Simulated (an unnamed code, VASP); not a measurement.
# Two plane-wave programs on ZnSe

POSCAR

```
ZnSe
1.0
    0.0464510442      2.8497045980      2.8497045980
    2.8497045980      0.0464510442      2.8497045980
    2.8497045980      2.8497045980      0.0464510442
Zn Se
1 1
Direct
    0.0013767438      0.0013767438      0.0013767438
    0.2486232562      0.2486232562      0.2486232562
```

The input INCAR.step1:

```
PREC     = Accurate       # precision mode
ENCUT    = 520            # plane-wave cutoff, eV
EDIFF    = 1E-5           # SCF threshold, eV
ISMEAR   = 0              # smearing method
SIGMA    = 0.01           # smearing width, eV
LREAL    = F              # projectors in reciprocal space
LASPH    = T              # aspherical terms in the spheres
NELM     = 100            # most SCF steps
ALGO     = Normal         # electronic algorithm
ISIF     = 2              # what is computed and relaxed
LWAVE    = T              # write WAVECAR
LCHARG   = F              # write CHGCAR
NBANDS   = 16             # bands
GGA      = PE             # functional
```

Contents of INCAR.step2:

```
PREC     = Accurate       # precision mode
ENCUT    = 520            # plane-wave cutoff, eV
EDIFF    = 1E-7           # SCF threshold, eV
ISMEAR   = 0              # smearing method
SIGMA    = 0.01           # smearing width, eV
LREAL    = F              # projectors in reciprocal space
LASPH    = T              # aspherical terms in the spheres
NELM     = 100            # most SCF steps
ALGO     = Normal         # electronic algorithm
ISIF     = 2              # what is computed and relaxed
LWAVE    = F              # write WAVECAR
LCHARG   = F              # write CHGCAR
GGA      = PE             # functional
LHFCALC  = T              # exact exchange
HFSCREEN = 0.2079         # screening, 1/A
PRECFOCK = Normal       
NBANDS   = 16             # bands
ISTART   = 1
```

File KPOINTS:

```
regular mesh
0
Gamma
  6 6 6
```

Input for the unnamed code:

```yaml
crystal:
  lattice:
    - [0.0464510442, 2.849704598, 2.849704598]
    - [2.849704598, 0.0464510442, 2.849704598]
    - [2.849704598, 2.849704598, 0.0464510442]
  atoms:
    - { symbol: Zn, position: [0.0013767438, 0.0013767438, 0.0013767438] }
    - { symbol: Se, position: [0.2486232562, 0.2486232562, 0.2486232562] }
basis:
  ecutwfc: 420
kpoints:
  mp_grid: { grid: [6, 6, 6] }
  band_path:
    path:
      - [0.0, 0.0, 0.0]
      - [0.0, 0.0, 0.0]
      - [0.5, 0.5, 0.0]
      - [0.0, 0.5, 0.5]
      - [0.5, 0.5, 0.5]
      - [0.0, 0.0, 0.5]
    npoints: 1
hamiltonian:
  xc: hse06
scf:
  occupations: { method: fixed }
  n_extra_bands: 5
output:
  eigenvalues: true
```

Alike in both runs: task single point; functional HSE06; k mesh 6 × 6 × 6; no spin polarisation.

```csv
,VASP,unnamed code
version,VASP 6.6.1,unnamed code
potentials or method,"VASP PAW PBE potentials, release 64 (Zn, Se), cutoff 520 eV","scalar-relativistic, plane waves, PAW"
occupations,"gaussian, width 0.01 eV",fixed
valence electrons in the cell,18,28
```

|  | VASP | unnamed code | unnamed code less VASP |
| --- | --- | --- | --- |
| gap on the k mesh at the Fermi level (eV) | 2.38 | 2.39 | +0.011 |
| least direct gap on the mesh (eV) | 2.38 | 2.39 | +0.011 |

VASP's potentials hold 18 valence electrons a cell and the unnamed code's 28, so a difference there can come from the potentials and not from the codes.

Time and hardware:

- unnamed code: 25 s of wall time on 4 threads of an Intel Xeon Platinum 8488C (Sapphire Rapids), started by `dft run input.yaml --threads 4 --pin off --max-ram 8192MiB --backend cpu --events-out ev --progress --plain --runs-dir out`.

Each time is that of a single run on a shared host, so it is rough. A run may also have computed things that aren't shown. The unnamed code was a development build.
